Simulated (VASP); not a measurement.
# ZrNbCN (R3m) in VASP: a series of runs, part 2 of 2

VASP 6.6.1. Earlier steps stand in the parts before.

**3. Single point, LDA**

File INCAR:

```
PREC = Accurate ; ENCUT = 600
EDIFF = 1E-6 ; ISMEAR = 1
SIGMA = 0.1 ; LREAL = F
LASPH = T ; NELM = 120
ALGO = Normal ; ISIF = 2
LWAVE = F ; LCHARG = F
NBANDS = 25 ; GGA_COMPAT = F
```

File KPOINTS:

```
regular mesh
0
Gamma
  8 8 8
```

File POSCAR:

```
ZrNbCN
1.0
    1.6140110000      0.9318500000      5.3024090000
   -1.6140110000      0.9318500000      5.3024090000
    0.0000000000     -1.8636990000      5.3024090000
Zr Nb C N
1 1 1 1
Direct
    0.2523510000      0.2523510000      0.2523510000
    0.7467780000      0.7467780000      0.7467780000
    0.0032760000      0.0032760000      0.0032760000
    0.4975950000      0.4975950000      0.4975950000
```

Potentials or basis: VASP PAW LDA potentials, release 64 (Zr_sv, Nb_sv, C, N).

The run is started by

```console
> cat potpaw_LDA.64/Zr_sv/POTCAR potpaw_LDA.64/Nb_sv/POTCAR potpaw_LDA.64/C/POTCAR potpaw_LDA.64/N/POTCAR > POTCAR
> mpirun -np 1 vasp_std > vasp.out
```

OUTCAR:

```text
PREC = Accurate
   ENCUT = 600
   EDIFF = 1E-6
   ISMEAR = 1
   LREAL = F
   LASPH = T
   NELM = 120
   ISIF = 2

 ion  position               nearest neighbor table
   1  0.252  0.252  0.252-   3 2.30   3 2.30   3 2.30   4 2.33   4 2.33   4 2.33   2 3.17   2 3.17
                             2 3.17   2 3.31   2 3.31   2 3.31
   2  0.747  0.747  0.747-   3 2.23   3 2.23   3 2.23   4 2.29   4 2.29   4 2.29   1 3.17   1 3.17
                             1 3.17   1 3.31   1 3.31   1 3.31
   3  0.003  0.003  0.003-   2 2.23   2 2.23   2 2.23   1 2.30   1 2.30   1 2.30
   4  0.498  0.498  0.498-   2 2.29   2 2.29   2 2.29   1 2.33   1 2.33   1 2.33

  LATTYP: Found a trigonal (rhomboedric) cell.
 ALAT       =     5.6204018659
 COS(alpha) =     0.8350667419

  Lattice vectors:

 A1 = (   1.6140110000,   0.9318500000,   5.3024090000)
 A2 = (  -1.6140110000,   0.9318500000,   5.3024090000)
 A3 = (   0.0000000000,  -1.8636990000,   5.3024090000)

Analysis of symmetry for initial positions (statically):
=====================================================================
 Subroutine PRICEL returns:
 Original cell was already a primitive cell.

 Routine SETGRP: Setting up the symmetry group for a
 trigonal (rhombohedral) supercell.

 Subroutine GETGRP returns: Found  6 space group operations
 (whereof  6 operations were pure point group operations)
 out of a pool of 12 trial point group operations.

The static configuration has the point symmetry C_3v.

Analysis of symmetry for dynamics (positions and initial velocities):
=====================================================================
 Subroutine PRICEL returns:
 Original cell was already a primitive cell.

 Routine SETGRP: Setting up the symmetry group for a
 trigonal (rhombohedral) supercell.

 Subroutine GETGRP returns: Found  6 space group operations
 (whereof  6 operations were pure point group operations)
[... 124 lines left out ...]
   IMIX   =      4    mixing-type and parameters
     AMIX     =   0.40;   BMIX     =  1.00
     AMIX_MAG =   1.60;   BMIX_MAG =  1.00
  volume/ion in A,a.u.               =      11.96        80.73
  Fermi-wavevector in a.u.,A,eV,Ry     =   1.460861  2.760627 29.036391  2.134115
  Thomas-Fermi vector in A             =   2.577261
   LORBIT       =      0    0 simple, 1 ext, 2 COOP (PROOUT), +10 PAW based schemes
   GGA     = CA    functional components
   LHFCALC =     F    Hartree Fock is set to
   AEXX    =    0.0000 exact exchange contribution
   IVDW    =     0    specifies the selected vdW correction
   LEPSILON=     F    determine dielectric tensor
   LRPA    =     F    only Hartree local field effects (RPA)
 non-spin polarized calculation
 Methfessel and Paxton  Order N= 1 SIGMA  =   0.10
  energy-cutoff  :      600.00
  volume of cell :       47.85
 maximum number of plane-waves:      1617
 NGX is ok and might be reduce to    48
   NGX = 23   NGY = 23   NGZ = 23

 number of electron      34.0000000 magnetization

 Free energy of the ion-electron system (eV)
  ---------------------------------------------------
  ext. energy  EPLUGINS =         0.00000000
  ---------------------------------------------------
  free energy    TOTEN  =       -44.62604459 eV

  energy without entropy =      -44.62544588  energy(sigma->0) =      -44.62584502

 E-fermi :  11.4439     XC(G=0): -12.8659

 val. band max:       11.4233423713   @ k =   0.1250   0.1250   0.0000
 cond. band min:      11.4447986972   @ k =  -0.3750   0.3750   0.1250
 fundamental gap:      0.0214563259
 Fermi energy:        11.4439019595

 k-point     1 :       0.0000    0.0000    0.0000
  band No.  band energies     occupation
      1     -44.0737      2.00000
      2     -37.3575      2.00000
      3     -20.3943      2.00000
      4     -20.0883      2.00000
      5     -20.0883      2.00000
      6     -15.7426      2.00000
[... 661 lines left out ...]
     24      15.3369      0.00000
     25      17.0744      0.00000

 [... further k-points ...]

------------------------ aborting loop because EDIFF is reached ----------------------------------------

  FORCE on cell =-STRESS in cart. coord.  units (eV):
  Direction    XX          YY          ZZ          XY          YZ          ZX
  --------------------------------------------------------------------------------------
  -------------------------------------------------------------------------------------
  Total       -4.5325151     -4.5325149     -4.4750959      0.0000000     -0.0000003      0.0000000
  in kB     -151.7654885   -151.7654825   -149.8428809      0.0000000     -0.0000094      0.0000000
  external PRESSURE =    -151.1246173 kB  Pullay stress =       0.0000000 kB

 VOLUME and BASIS-vectors are now :
 -----------------------------------------------------------------------------
  energy-cutoff  :      600.00
  volume of cell :       47.85
      direct lattice vectors                 reciprocal lattice vectors
     1.614011000  0.931850000  5.302409000     0.309787232  0.178855745  0.062864497
    -1.614011000  0.931850000  5.302409000    -0.309787232  0.178855745  0.062864497
     0.000000000 -1.863699000  5.302409000     0.000000000 -0.357711491  0.062864531

 POSITION                                       TOTAL-FORCE (eV/Angst)
 -----------------------------------------------------------------------------------
      0.00000      0.00000      4.01420         0.000000     -0.000000     -0.042934
      0.00000      0.00000     11.87917         0.000000      0.000000      0.072467
      0.00000      0.00000      0.05211         0.000000      0.000000      0.023574
      0.00000      0.00000      7.91536         0.000000     -0.000000     -0.053107
 -----------------------------------------------------------------------------------
    total drift:                                0.000000      0.000000     -0.000138

  FREE ENERGIE OF THE ION-ELECTRON SYSTEM (eV)
  ---------------------------------------------------
  free  energy   TOTEN  =       -44.6260445878 eV

  energy  without entropy=      -44.6254458757  energy(sigma->0) =      -44.62584502
```

OSZICAR:

```text
N       E                     dE             d eps       ncg     rms          rms(c)
DAV:   1     0.363656904193E+03    0.36366E+03   -0.19805E+04  3250   0.157E+03
DAV:   2    -0.175104967555E+02   -0.38117E+03   -0.36200E+03  3803   0.512E+02
DAV:   3    -0.500675875785E+02   -0.32557E+02   -0.31843E+02  5860   0.124E+02
DAV:   4    -0.521334677942E+02   -0.20659E+01   -0.20583E+01  4554   0.255E+01
DAV:   5    -0.522290483280E+02   -0.95581E-01   -0.95544E-01  5372   0.543E+00    0.261E+01
DAV:   6    -0.452051646050E+02    0.70239E+01   -0.37190E+01  4618   0.370E+01    0.101E+01
DAV:   7    -0.447604335465E+02    0.44473E+00   -0.45233E+00  5427   0.156E+01    0.646E+00
DAV:   8    -0.446507444624E+02    0.10969E+00   -0.83649E-01  5252   0.570E+00    0.338E+00
DAV:   9    -0.446271537728E+02    0.23591E-01   -0.12129E-01  4370   0.215E+00    0.539E-01
DAV:  10    -0.446259140157E+02    0.12398E-02   -0.14132E-02  5012   0.890E-01    0.302E-01
DAV:  11    -0.446260645505E+02   -0.15053E-03   -0.22368E-03  4389   0.394E-01    0.183E-01
DAV:  12    -0.446260535422E+02    0.11008E-04   -0.67958E-04  5563   0.210E-01    0.360E-02
DAV:  13    -0.446260467283E+02    0.68140E-05   -0.38382E-05  3818   0.441E-02    0.216E-02
DAV:  14    -0.446260446394E+02    0.20889E-05   -0.54148E-06  3873   0.157E-02    0.556E-03
DAV:  15    -0.446260445878E+02    0.51598E-07   -0.40034E-07  1880   0.576E-03
   1 F= -.44626045E+02 E0= -.44625845E+02  d E =-.598712E-03
```

stdout:

```text
POSCAR found type information on POSCAR ZrNbC N
 POSCAR found :  4 types and       4 ions
 scaLAPACK will be used
 LDA part: xc-table for (Slater(with rela. corr.)+CA(PZ))
 , standard interpolation
 POSCAR, INCAR and KPOINTS ok, starting setup
 FFT: planning ... GRIDC
 FFT: planning ... GRID_SOFT
 FFT: planning ... GRID
 WAVECAR not read
 entering main loop
```

Run time: 8 min. Hardware: 1 thread of Intel Xeon 8259CL, shared host; peak memory 0.34 GiB.

What came out:

| Item | Value |
| --- | --- |
| Free energy | -44.6260 eV |
| Pressure | -15.1 GPa |
| Largest force | 0.072 eV/Å |
| Band gap on the k mesh | zero (band 17 reaches 12.29 eV, above the bottom of band 18 at 10.71 eV) |

Forces on the atoms (eV/Å):
```
Zr   0.000  0.000 -0.043
Nb   0.000  0.000  0.072
C    0.000  0.000  0.024
N    0.000  0.000 -0.053
```
